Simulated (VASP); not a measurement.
# Rh (Fm-3m) in VASP: notebook

The runs below take Rh through single point, with PBE+D3(BJ).

All numbers are computed with VASP 6.6.1; they aren't measurements. Logs are shortened: lines on timing, memory, paths and dates and some standing lists are left out, and cuts for length are marked.

### Step 1. The cell of the first run

Symmetry: Fm-3m, No. 225, cubic system. Conventional cell: a = 3.904 Å, b = 3.904 Å, c = 3.904 Å, α = 90.00°, β = 90.00°, γ = 90.00°. Rh (site symmetry m-3m) has 12 Rh at 2.76 Å within 3.6 Å.

### Step 2. Single point, PBE+D3(BJ) (14.87 Å³/atom)

Input file INCAR:

```
  ALGO = Normal
  EDIFF = 1E-6
  ENCUT = 500
  GGA = PE
  GGA_COMPAT = False
  ISIF = 2
  ISMEAR = 0
  IVDW = 12
  LASPH = True
  LCHARG = True
  LELF = True
  LREAL = False
  LVHAR = True
  LWAVE = False
  NBANDS = 14
  NELM = 120
  PREC = Accurate
  SIGMA = 0.1
```

Input file KPOINTS:

```
k-points
0
Gamma
  18 18 18
```

Input file POSCAR:

```
Rh
1.0
    0.0000000000      1.9519598571      1.9519598571
    1.9519598571      0.0000000000      1.9519598571
    1.9519598571      1.9519598571      0.0000000000
Rh
1
Direct
    0.0000000000      0.0000000000      0.0000000000
```

Potentials or basis: VASP PAW PBE potentials, release 64 (Rh_pv).

Started as:

```
$ cat potpaw_PBE.64/Rh_pv/POTCAR > POTCAR
$ mpirun -np 1 vasp_std > vasp.out
```

OUTCAR:

```text
EDIFF = 1E-6
   ENCUT = 500
   GGA = PE
   ISIF = 2
   ISMEAR = 0
   IVDW = 12
   LASPH = True
   LREAL = False
   NELM = 120
   PREC = Accurate
 IVDW          = 12

 ion  position               nearest neighbor table
   1  0.000  0.000  0.000-

  LATTYP: Found a face centered cubic cell.
 ALAT       =     3.9039197142

  Lattice vectors:

 A1 = (   0.0000000000,   1.9519598571,   1.9519598571)
 A2 = (   1.9519598571,   0.0000000000,   1.9519598571)
 A3 = (   1.9519598571,   1.9519598571,   0.0000000000)

Analysis of symmetry for initial positions (statically):
=====================================================================
 Subroutine PRICEL returns:
 Original cell was already a primitive cell.

 Routine SETGRP: Setting up the symmetry group for a
 face centered cubic supercell.

 Subroutine GETGRP returns: Found 48 space group operations
 (whereof 48 operations were pure point group operations)
 out of a pool of 48 trial point group operations.

The static configuration has the point symmetry O_h .

Analysis of symmetry for dynamics (positions and initial velocities):
=====================================================================
 Subroutine PRICEL returns:
 Original cell was already a primitive cell.

 Routine SETGRP: Setting up the symmetry group for a
 face centered cubic supercell.

 Subroutine GETGRP returns: Found 48 space group operations
 (whereof 48 operations were pure point group operations)
 out of a pool of 48 trial point group operations.

The dynamic configuration has the point symmetry O_h .

 Subroutine INISYM returns: Found 48 space group operations
 (whereof 48 operations are pure point group operations),
 and found     1 'primitive' translations

----------------------------------------------------------------------------------------

                                     Primitive cell

  volume of cell :      14.8745

  direct lattice vectors                    reciprocal lattice vectors
     0.000000000  1.951959857  1.951959857    -0.256152809  0.256152809  0.256152809
     1.951959857  0.000000000  1.951959857     0.256152809 -0.256152809  0.256152809
     1.951959857  1.951959857  0.000000000     0.256152809  0.256152809 -0.256152809

  length of vectors
     2.760488103  2.760488103  2.760488103     0.443669679  0.443669679  0.443669679

  position of ions in fractional coordinates (direct lattice)
     0.000000000  0.000000000  0.000000000

  ion indices of the primitive-cell ions
   primitive index   ion index
                 1           1

----------------------------------------------------------------------------------------

 KPOINTS: k-points

Automatic generation of k-mesh.
 Grid dimensions read from file:
 generate k-points for:   18   18   18

 Generating k-lattice:

  Cartesian coordinates                     Fractional coordinates (reciprocal lattice)
    -0.014230712  0.014230712  0.014230712     0.055555556  0.000000000  0.000000000
     0.014230712 -0.014230712  0.014230712     0.000000000  0.055555556  0.000000000
     0.014230712  0.014230712 -0.014230712     0.000000000  0.000000000  0.055555556

  Length of vectors
     0.024648316  0.024648316  0.024648316

  Shift w.r.t. Gamma in fractional coordinates (k-lattice)
     0.000000000  0.000000000  0.000000000

 Subroutine IBZKPT returns following result:
 ===========================================

 Found    195 irreducible k-points:

 Following reciprocal coordinates:
            Coordinates               Weight
  0.000000  0.000000  0.000000      1.000000
  0.055556  0.000000  0.000000      8.000000
  0.111111  0.000000  0.000000      8.000000
  0.166667  0.000000  0.000000      8.000000
  0.222222  0.000000  0.000000      8.000000
  0.277778  0.000000  0.000000      8.000000
[... 16 lines left out ...]
 -0.277778  0.055556  0.000000     24.000000
 -0.222222  0.055556  0.000000     24.000000
 [... further k-points ...]
   k-points           NKPTS =    195   k-points in BZ     NKDIM =    195   number of bands    NBANDS=     14
   number of dos      NEDOS =    301   number of ions     NIONS =      1
   total plane-waves  NPLWV =   8000
   dimension x,y,z NGX =    20 NGY =   20 NGZ =   20
   dimension x,y,z NGXF=    40 NGYF=   40 NGZF=   40
   ions per type =               1
   NGX,Y,Z   is equivalent  to a cutoff of  12.04, 12.04, 12.04 a.u.
   NGXF,Y,Z  is equivalent  to a cutoff of  24.09, 24.09, 24.09 a.u.
 SYSTEM =  unknown system
   PREC   = accura    normal or accurate (medium, high low for compatibility)
   ISTART =      0    job   : 0-new  1-cont  2-samecut
   ICHARG =      2    charge: 1-file 2-atom 10-const
   ISPIN  =      1    spin polarized calculation?
   LNONCOLLINEAR =      F non collinear calculations
   LSORBIT =      F    spin-orbit coupling
   LASPH  =      T    aspherical Exc in radial PAW
   ENCUT  =  500.0 eV  36.75 Ry    6.06 a.u.   5.03  5.03  5.03*2*pi/ulx,y,z
   NELM   =    120;   NELMIN=  2; NELMDL= -5     # of ELM steps
   EDIFF  = 0.1E-05   stopping-criterion for ELM
   LREAL  =      F    real-space projection
   EDIFFG = 0.1E-04   stopping-criterion for IOM
   NSW    =      0    number of steps for IOM
   IBRION =     -1    ionic relax: 0-MD 1-quasi-New 2-CG
   NFREE  =      0    steps in history (QN), initial steepest desc. (CG)
   ISIF   =      2    stress and relaxation
   ISYM   =      2    0-nonsym 1-usesym 2-fastsym
   POTIM  = 0.5000    time-step for ionic-motion
   TEBEG  =    0.0;   TEEND  =   0.0 temperature during run
   PSTRESS=    0.0 pullay stress
   NELECT =      15.0000    total number of electrons
   NUPDOWN=      -1.0000    fix difference up-down
   EMIN   =  10.00;   EMAX   =-10.00  energy-range for DOS
   EFERMI =   0.00;   METHOD = LEGACY
   ISMEAR =     0;   SIGMA  =   0.10  broadening in eV -4-tet -1-fermi 0-gaus
   EFERMI_NEDOS =   21; number of points for ismear=-14 and -15
   IALGO  =     38    algorithm
   IMIX   =      4    mixing-type and parameters
     AMIX     =   0.40;   BMIX     =  1.00
     AMIX_MAG =   1.60;   BMIX_MAG =  1.00
  volume/ion in A,a.u.               =      14.87       100.38
  Fermi-wavevector in a.u.,A,eV,Ry     =   1.641690  3.102343 36.669669  2.695145
  Thomas-Fermi vector in A             =   2.732118
   LORBIT       =      0    0 simple, 1 ext, 2 COOP (PROOUT), +10 PAW based schemes
   GGA     = PE    functional components
   LHFCALC =     F    Hartree Fock is set to
   AEXX    =    0.0000 exact exchange contribution
   IVDW    =    12    specifies the selected vdW correction
   LEPSILON=     F    determine dielectric tensor
   LRPA    =     F    only Hartree local field effects (RPA)
 non-spin polarized calculation
 Gauss-broadening in eV      SIGMA  =   0.10
  energy-cutoff  :      500.00
  volume of cell :       14.87
 maximum number of plane-waves:       388
   NGX =  9   NGY =  9   NGZ =  9

 number of electron      14.9999993 magnetization

 Free energy of the ion-electron system (eV)
  ---------------------------------------------------
  ext. energy  EPLUGINS =         0.00000000
  ---------------------------------------------------
  free energy    TOTEN  =        -7.22741516 eV

  energy without entropy =       -7.21948712  energy(sigma->0) =       -7.22345114

 E-fermi :  10.5151     XC(G=0): -13.5303

 val. band max:       10.5126912255   @ k =   0.5000   0.2222   0.1111
 cond. band min:      10.5163346040   @ k =   0.5000   0.3889   0.0556
 fundamental gap:      0.0036433785
 Fermi energy:        10.5151221964

 k-point     1 :       0.0000    0.0000    0.0000
  band No.  band energies     occupation
      1     -35.7345      2.00000
      2     -35.7345      2.00000
      3     -35.7345      2.00000
      4       3.1280      2.00000
      5       7.7895      2.00000
      6       7.7895      2.00000
      7       7.7895      2.00000
      8       9.6286      2.00000
      9       9.6286      2.00000
     10      26.5363      0.00000
     11      31.2703      0.00000
     12      31.5565      0.00000
     13      31.5565      0.00000
     14      31.5565      0.00000

 k-point     2 :       0.0556    0.0000    0.0000
  band No.  band energies     occupation
      1     -35.7518      2.00000
      2     -35.7369      2.00000
      3     -35.7369      2.00000
      4       3.2437      2.00000
      5       7.7413      2.00000
      6       7.8332      2.00000
      7       7.8332      2.00000
      8       9.6053      2.00000
      9       9.6053      2.00000
     10      26.6899      0.00000
     11      30.8589      0.00000
     12      31.2711      0.00000
     13      31.7136      0.00000
     14      31.7136      0.00000

 k-point     3 :       0.1111    0.0000    0.0000
  band No.  band energies     occupation
      1     -35.8011      2.00000
      2     -35.7437      2.00000
      3     -35.7437      2.00000
      4       3.5773      2.00000
      5       7.6200      2.00000
      6       7.9472      2.00000
      7       7.9472      2.00000
      8       9.5557      2.00000
      9       9.5557      2.00000
     10      27.0861      0.00000
     11      29.4189      0.00000
     12      31.2702      0.00000
     13      32.1668      0.00000
     14      32.1668      0.00000
[... 324 lines left out ...]
 k-point    23 :      -0.2778    0.0556    0.0000
  band No.  band energies     occupation
      1     -36.0945      2.00000
      2     -35.8037      2.00000
      3     -35.7796      2.00000
      4       5.1749      2.00000
      5       7.8984      2.00000
      6       8.0965      2.00000
      7       8.0980      2.00000
      8       9.7992      2.00000
      9      10.4656      1.51657
     10      23.5289      0.00000
     11      27.5040      0.00000
     12      31.2684      0.00000
     13      32.1053      0.00000
     14      34.9013      0.00000

 k-point    24 :      -0.2222    0.0556    0.0000
  band No.  band energies     occupation
      1     -36.0017      2.00000
      2     -35.7898      2.00000
      3     -35.7657      2.00000
      4       4.8799      2.00000
      5       7.4755      2.00000
      6       8.1401      2.00000
      7       8.1876      2.00000
      8       9.4714      2.00000
      9      10.0670      2.00000
     10      25.3729      0.00000
     11      27.9214      0.00000
     12      31.2689      0.00000
     13      32.4752      0.00000
     14      34.4241      0.00000

 [... further k-points ...]

------------------------ aborting loop because EDIFF is reached ----------------------------------------

 Edisp (eV)   -0.59633

 E8    (eV) :    -0.2673

  FORCE on cell =-STRESS in cart. coord.  units (eV):
  Direction    XX          YY          ZZ          XY          YZ          ZX
  --------------------------------------------------------------------------------------
  -------------------------------------------------------------------------------------
  Total      -1.79388    -1.79388    -1.79388     0.00000    -0.00000     0.00000
  in kB    -193.22385  -193.22385  -193.22385     0.00000    -0.00000     0.00000
  external pressure =     -193.22 kB  Pullay stress =        0.00 kB

 VOLUME and BASIS-vectors are now :
 -----------------------------------------------------------------------------
  energy-cutoff  :      500.00
  volume of cell :       14.87
      direct lattice vectors                 reciprocal lattice vectors
     0.000000000  1.951959857  1.951959857    -0.256152809  0.256152809  0.256152809
     1.951959857  0.000000000  1.951959857     0.256152809 -0.256152809  0.256152809
     1.951959857  1.951959857  0.000000000     0.256152809  0.256152809 -0.256152809

 POSITION                                       TOTAL-FORCE (eV/Angst)
 -----------------------------------------------------------------------------------
      0.00000      0.00000      0.00000        -0.000000      0.000000     -0.000000
 -----------------------------------------------------------------------------------
    total drift:                                0.000000      0.000000      0.000000

  FREE ENERGIE OF THE ION-ELECTRON SYSTEM (eV)
  ---------------------------------------------------
  free  energy   TOTEN  =        -7.8237473308 eV

  energy  without entropy=       -7.8158192942  energy(sigma->0) =       -7.81978331
```

It used 25 s of CPU time on 1 thread of Intel(R) Xeon(R) Processor (Emerald Rapids), on a shared host.

What came out:

```
Free energy                : -7.8237 eV
Pressure                   : -19.3 GPa
Band gap on the k mesh     : zero (an odd number of electrons rules out a gap without spin polarisation)
Dispersion energy per atom : -0.596 eV
```

Levels at points of the mesh, in eV from the Fermi level:
| k point | band 5 | band 6 | band 7 | band 8 | band 9 | band 10 |
| --- | --- | --- | --- | --- | --- | --- |
| (0.00, 0.00, 0.00) | -2.73 | -2.73 | -2.73 | -0.89 | -0.89 | 16.02 |
| (0.50, 0.00, 0.00) | -2.79 | -2.79 | 0.49 | 0.49 | 0.83 | 7.87 |
| (0.50, 0.50, 0.00) | -5.28 | 0.46 | 0.85 | 0.85 | 3.18 | 11.31 |

Caveat: the cell stands under tension.

(Part 1 of 2 ends here.)

The gap in the log of VASP goes by the Fermi energy; the results here count the filled bands.